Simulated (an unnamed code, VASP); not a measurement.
# BN: VASP beside the unnamed code

```
B N
1.0
     2.48835    0.00000    0.00000
    -1.24418    2.15498    0.00000
     0.00000    0.00000    6.49527
B N
2 2
Direct
  0.33333 0.66667 0.25000
  0.66667 0.33333 0.75000
  0.33333 0.66667 0.75000
  0.66667 0.33333 0.25000
```

Alike in both runs: functional LDA; k mesh 12 × 12 × 4; occupations gaussian, width 0.02 eV; no spin polarisation.

The unnamed code relaxed the structure, and its values are those at the end. VASP's run is a single point on that final structure, the one shown.

|  | VASP | unnamed code |
| --- | --- | --- |
| version | VASP 6.6.1 | unnamed code |
| potentials or method | VASP PAW LDA potentials, release 64 (B, N), cutoff 520 eV | scalar-relativistic, plane waves, PAW |
| valence electrons in the cell | 16 | 16 |

|  | VASP | unnamed code | unnamed code less VASP |
| --- | --- | --- | --- |
| gap on the k mesh at the Fermi level (eV) | 4.05 | 4.07 | +0.012 |
| least direct gap on the mesh (eV) | 4.47 | 4.48 | +0.012 |
| pressure (GPa) | 0.6 | 0.0 | -0.61 |

LDA's correlation is that of Perdew and Zunger in VASP and of Perdew and Wang (1992) in the unnamed code.

Time and hardware:

|  | VASP | unnamed code |
| --- | --- | --- |
| wall time | not given | 6.6 s |
| run on | 1 core | 1 thread |
| processor | Intel Xeon 6975P-C (Granite Rapids) | Intel Xeon 6975P-C (Granite Rapids) |
| launch command | `mpirun -np 1 vasp_std > vasp.out` | `dft run input.yaml --threads 1 --pin off --max-ram 2048MiB --backend cpu --events-out ev --progress --plain --runs-dir out` |

Each time is that of a single run on a host shared with other jobs, which can slow it. The unnamed code's time covers its whole relaxation, of 5 steps. The unnamed code was a development build.
